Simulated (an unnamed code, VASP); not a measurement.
Two plane-wave programs on LiReH6

```
Li Re H
1.0
     3.31200    0.00000    0.00000
     0.00000    3.31200    0.00000
     0.00000    0.00000    6.54588
Li Re H
1 1 6
Direct
  0.00000 0.00000 0.50000
  0.00000 0.00000 0.00000
  0.50000 0.50000 0.00000
  0.50000 0.50000 0.50000
  0.50000 0.00000 0.24810
  0.50000 0.00000 0.75190
  0.00000 0.50000 0.24810
  0.00000 0.50000 0.75190
```

Change from the starting cell: species swapped into the TiGaNi6 type (P4/mmm, No. 123).

Alike in both runs: task relaxation of cell and atoms; functional PBE; k mesh 6 × 6 × 4; occupations gaussian, width 0.1 eV; no spin polarisation.

|  | VASP | unnamed code |
| --- | --- | --- |
| version | VASP 6.6.1 | unnamed code |
| potentials or method | VASP PAW PBE potentials, release 64 (Li_sv, Re, H), cutoff 600 eV | scalar-relativistic, plane waves, PAW |
| valence electrons in the cell | 16 | 24 |

The unnamed code gave:

* gap on the k mesh at the Fermi level, each at its own relaxed structure (eV): none
* relaxed volume (Å³/atom): 7.42
* relaxed length of the cell vector where the two differ most in proportion (Å): 7.282

Question: Estimate VASP's values.

Answer: gap on the k mesh at the Fermi level, each at its own relaxed structure (eV): none; relaxed volume (Å³/atom): 7.31; relaxed length of the cell vector where the two differ most in proportion (Å): 7.133.

A gap of «none» marks a metal or a gap that the smearing closes. VASP's potentials hold 16 valence electrons a cell and the unnamed code's 24, so a difference there can come from the potentials and not from the codes.

Neither program's run includes spin-orbit coupling. Noted on VASP's run: the cutoff is under 1.25 times that of the potentials, so the pressure is a little rough; the volume moved by over 15 %.

How long it took:

- unnamed code: 49 s of wall time on 1 thread of an Arm Neoverse N1, started by `dft run input.yaml --threads 1 --pin off --max-ram 2048MiB --backend cpu --events-out ev --progress --plain --runs-dir out`.

Each run was timed once on a host shared with other jobs, which can slow it. The unnamed code's time covers its whole relaxation, of 12 steps. The unnamed code was a development build. These times show the scale of the cost.
